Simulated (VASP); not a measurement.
**Re2Te: single point with PBE**

Crystal: Re2Te.

```xyz
6
Lattice="2.9867 0.0000 0.0000 0.0000 7.6772 0.0000 0.0000 0.0000 4.4765" Properties=species:S:1:pos:R:3 pbc="T T T"
Re    0.7027    2.5922    0.0000
Re    2.2840    5.0850    0.0000
Re    2.1960    1.2464    2.2382
Re    0.7907    6.4308    2.2382
Te    0.0000    0.0000    0.0000
Te    1.4933    3.8386    2.2382
```

| Property | Result |
| --- | --- |
| Program | VASP 6.6.1 |
| Task | single point |
| Functional | PBE |
| Potentials or basis | VASP PAW PBE potentials, release 64 (Re, Te) |
| Cutoff | 600 eV |
| k mesh | 4 × 4 × 4 |
| Occupations | gaussian, width 0.1 eV |
| Spin | no spin polarisation |
| Dipole correction | no |
| Further INCAR settings | ALGO = Normal; EDIFF = 1e-06; NBANDS = 29 |

```yaml
Pressure: 0.1 GPa
Largest_force: 0.008 eV/Å
Band_gap_on_the_k_mesh: zero (bands 20 and 21 overlap by 0.91 eV)
```

Forces on the atoms (eV/Å):
```
Re   0.004  0.006  0.000
Re  -0.004 -0.006  0.000
Re   0.004 -0.006  0.000
Re  -0.004  0.006  0.000
Te   0.000  0.000  0.000
Te   0.000  0.000  0.000
```

Stress tensor (GPa, compression positive):
```
 0.15  0.00  0.00
 0.00  0.16  0.00
 0.00  0.00 -0.13
```

Levels at points of the mesh, in eV from the Fermi level:
```
           k point  band 18  band 19  band 20  band 21  band 22  band 23
(0.00, 0.00, 0.00)    -0.96    -0.20     0.00     0.65     0.85     1.11
(0.50, 0.00, 0.00)     0.03     0.36     0.36     1.00     1.00     1.16
(0.00, 0.50, 0.00)    -1.02     0.77     0.77     0.94     0.94     1.09
(0.50, 0.50, 0.00)    -1.04    -0.35    -0.35     1.79     1.79     2.27
(0.00, 0.00, 0.50)    -1.02    -0.44    -0.44     0.26     0.26     0.43
(0.50, 0.00, 0.50)    -1.76    -0.27    -0.27     1.46     1.46     1.88
(0.00, 0.50, 0.50)    -0.97    -0.64    -0.64    -0.12    -0.12     0.78
(0.50, 0.50, 0.50)    -1.82    -1.20    -1.20     0.76     0.76     0.82
```

Run time: 110 s on 1 thread of Intel(R) Xeon(R) Platinum 8175M CPU @ 2.50GHz (Skylake/Cascade Lake), on a shared host, peak memory 0.28 GiB.

Caveat: the k points lie up to 0.53 Å⁻¹ apart, too coarse for converged energies and pressures of a metal; spin-orbit coupling is left out, which moves the levels of the heavy elements.
